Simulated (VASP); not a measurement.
Here is a VASP 6.6.1 calculation.

File INCAR:

```
PREC = Accurate
ENCUT = 520
EDIFF = 1E-6
ISMEAR = -1
SIGMA = 0.05
LREAL = F
LASPH = T
NELM = 80
ALGO = Fast
ISIF = 2
LWAVE = F
LCHARG = F
GGA = PE
NBANDS = 16
```

File KPOINTS:

```
Automatic mesh
0
Gamma
  9 9 9
```

The input POSCAR:

```
K
1.0
   -2.2081090471      2.2081090471      8.0458679461
    2.2081090471     -2.2081090471      8.0458679461
    2.2081090471      2.2081090471     -8.0458679461
K
2
Direct
    0.4993260000      0.5157040000      0.0174310000
    0.2599020000      0.7444840000      0.5017180000
```

Potentials or basis: VASP PAW PBE potentials, release 64 (K_sv).

The run is started by

```sh
$ cat potpaw_PBE.64/K_sv/POTCAR > POTCAR
$ mpirun -np 1 vasp_std > vasp.out
```

Problem. Estimate the band gap on the k mesh.

Solution. Zero (bands 9 and 10 overlap by 2.47 eV).

Problem. What does it give for the pressure?

Solution. -0.1 GPa.

Problem. What does it give for the largest force?

Solution. 0.017 eV/Å.

Stress tensor (GPa, compression positive):
```
-0.02  0.00 -0.04
 0.00 -0.05 -0.01
-0.04 -0.01 -0.11
```

Caveat: the cell differs from its parent crystal (atoms moved at random).

Cost: the PBE single point behind this (2 atoms in its input) took 44 min of wall time on one MPI rank of Intel Xeon Platinum 8488C (Sapphire Rapids). The host was shared, so the time is rough.
